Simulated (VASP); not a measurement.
# In2WSe3 (P6/mmm) in VASP: a series of runs, part 2 of 2

VASP 6.6.1.

## 5. Single point, PBE

This run uses another cell than the first one, of 21.99 Å³/atom.

INCAR

```
SYSTEM = In2WSe3
ALGO = Normal
EDIFF = 1E-6
ENCUT = 500
GGA = PE
GGA_COMPAT = .FALSE.
ISIF = 2
ISMEAR = 0
LASPH = .TRUE.
LCHARG = .FALSE.
LREAL = .FALSE.
LWAVE = .FALSE.
NBANDS = 38
NELM = 120
PREC = Accurate
SIGMA = 0.15
```

KPOINTS

```
k-points
0
G
  3 3 2
  0 0 0
```

POSCAR

```
In2WSe3
1.0
    5.3985164129      0.0000000000      0.0000000000
   -2.6992582064      4.6752523563      0.0000000000
    0.0000000000      0.0000000000      5.2286579492
In W Se
2 1 3
Direct
    0.3333333333      0.6666666667      0.5000000000
    0.6666666667      0.3333333333      0.5000000000
    0.0000000000      0.0000000000      0.5000000000
    0.3333333333      0.6666666667      0.0000000000
    0.6666666667      0.3333333333      0.0000000000
    0.0000000000      0.0000000000      0.0000000000
```

Potentials or basis: VASP PAW PBE potentials, release 64 (In_d, W_sv, Se).

Run with:

```
cat potpaw_PBE.64/In_d/POTCAR potpaw_PBE.64/W_sv/POTCAR potpaw_PBE.64/Se/POTCAR > POTCAR
mpirun -np 1 vasp_std > vasp.out
```

OUTCAR:

```text
SYSTEM = In2WSe3
   EDIFF = 1E-6
   ENCUT = 500
   GGA = PE
   ISIF = 2
   ISMEAR = 0
   LASPH = .TRUE.
   LREAL = .FALSE.
   NELM = 120
   PREC = Accurate

 ion  position               nearest neighbor table
   1  0.333  0.667  0.500-   4 2.61   4 2.61   3 3.12   2 3.12   2 3.12   3 3.12   3 3.12   2 3.12

   2  0.667  0.333  0.500-   5 2.61   5 2.61   3 3.12   1 3.12   1 3.12   3 3.12   3 3.12   1 3.12

   3  0.000  0.000  0.500-   6 2.61   6 2.61   1 3.12   2 3.12   1 3.12   2 3.12   2 3.12   1 3.12

   4  0.333  0.667  0.000-   1 2.61   1 2.61
   5  0.667  0.333  0.000-   2 2.61   2 2.61
   6  0.000  0.000  0.000-   3 2.61   3 2.61

  LATTYP: Found a hexagonal cell.
 ALAT       =     5.3985164129
 C/A-ratio  =     0.9685360846

  Lattice vectors:

 A1 = (   5.3985164129,   0.0000000000,   0.0000000000)
 A2 = (  -2.6992582064,   4.6752523563,   0.0000000000)
 A3 = (   0.0000000000,   0.0000000000,   5.2286579492)

Analysis of symmetry for initial positions (statically):
=====================================================================
 Subroutine PRICEL returns:
 Original cell was already a primitive cell.

[... 162 lines left out ...]
 cond. band min:       6.7517237337   @ k =   0.3333   0.0000   0.5000
 fundamental gap:      0.1456070873
 Fermi energy:         6.6189224978

 k-point     1 :       0.0000    0.0000    0.0000
  band No.  band energies     occupation
      1     -67.3021      2.00000
      2     -31.6626      2.00000
      3     -31.3821      2.00000
      4     -31.3821      2.00000
      5      -8.8806      2.00000
      6      -8.2532      2.00000
[... 235 lines left out ...]
     37      11.4087      0.00000
     38      11.4087      0.00000

------------------------ aborting loop because EDIFF is reached ----------------------------------------

  FORCE on cell =-STRESS in cart. coord.  units (eV):
  Direction    XX          YY          ZZ          XY          YZ          ZX
  --------------------------------------------------------------------------------------
  -------------------------------------------------------------------------------------
  Total        0.5682587      0.5682587      0.0915158      0.0000000     -0.0000000      0.0000000
  in kB        6.8990130      6.8990130      1.1110583      0.0000000     -0.0000000      0.0000000
  external PRESSURE =       4.9696948 kB  Pullay stress =       0.0000000 kB

 VOLUME and BASIS-vectors are now :
 -----------------------------------------------------------------------------
  energy-cutoff  :      500.00
  volume of cell :      131.97
      direct lattice vectors                 reciprocal lattice vectors
     5.398516413  0.000000000  0.000000000     0.185236077  0.106946099  0.000000000
    -2.699258206  4.675252356  0.000000000     0.000000000  0.213892197  0.000000000
     0.000000000  0.000000000  5.228657949     0.000000000  0.000000000  0.191253666

 POSITION                                       TOTAL-FORCE (eV/Angst)
 -----------------------------------------------------------------------------------
     -0.00000      3.11683      2.61433        -0.000000      0.000000      0.000000
      2.69926      1.55842      2.61433         0.000000     -0.000000      0.000000
      0.00000      0.00000      2.61433        -0.000000      0.000000      0.000000
     -0.00000      3.11683      0.00000        -0.000000     -0.000000      0.000000
      2.69926      1.55842      0.00000         0.000000     -0.000000      0.000000
      0.00000      0.00000      0.00000        -0.000000      0.000000      0.000000
 -----------------------------------------------------------------------------------
    total drift:                               -0.000000      0.000000      0.000000

  FREE ENERGIE OF THE ION-ELECTRON SYSTEM (eV)
  ---------------------------------------------------
  free  energy   TOTEN  =       -24.2835840011 eV

  energy  without entropy=      -24.1934299267  energy(sigma->0) =      -24.23850696
```

stdout:

```text
POSCAR found type information on POSCAR InW Se
 POSCAR found :  3 types and       6 ions
 scaLAPACK will be used
 LDA part: xc-table for (Slater+PW92), standard interpolation
 POSCAR, INCAR and KPOINTS ok, starting setup
 FFT: planning ... GRIDC
 FFT: planning ... GRID_SOFT
 FFT: planning ... GRID
 WAVECAR not read
 entering main loop
```

Wall time 29 s (1 thread of Intel Xeon (Emerald Rapids), shared host); peak memory 0.25 GiB.

What came out:

* Free energy: -24.2836 eV
* Pressure: 0.5 GPa
* Band gap on the k mesh: zero (bands 29 and 30 overlap by 1.05 eV)

Stress tensor (GPa, compression positive):
```
0.69 0.00 0.00
0.00 0.69 0.00
0.00 0.00 0.11
```

Caveat: the k points lie up to 0.60 Å⁻¹ apart, too coarse for converged energies and pressures of a metal; spin-orbit coupling is left out, which moves the levels of the heavy elements.

## 6. Overview

| cell | k mesh | gap on the mesh (eV) | pressure (GPa) |
| --- | --- | --- | --- |
| a = 5.621, b = 5.621, c = 10.030 Å, angles 90.0, 90.0, 120.0°, 6 atoms, atomic positions A | 3 × 3 × 2 | none | 0.1 |
| a = 5.455, b = 5.455, c = 5.335 Å, angles 90.0, 90.0, 120.0°, 6 atoms, atomic positions B | 2 × 2 × 3 | none | 0.1 |
| a = 7.149, b = 7.149, c = 3.675 Å, angles 90.0, 90.0, 120.0°, 6 atoms, atomic positions B | 2 × 2 × 3 | none | 0.1 |
| a = 5.399, b = 5.399, c = 5.229 Å, angles 90.0, 90.0, 120.0°, 6 atoms, atomic positions C | 3 × 3 × 2 | none | 0.5 |

Alike in all rows: task single point; level PBE; potentials or basis VASP PAW PBE potentials, release 64 (In_d, W_sv, Se); no spin polarisation; cutoff (eV) 500; smearing gaussian 0.15 eV.

Caveats: all runs use coarse meshes; spin-orbit coupling is left out, which moves the levels of the heavy elements.

Total energies depend on the potentials used, so only differences within one code and one set of settings carry meaning.

The gap in the log of VASP goes by the Fermi energy; the results here count the filled bands.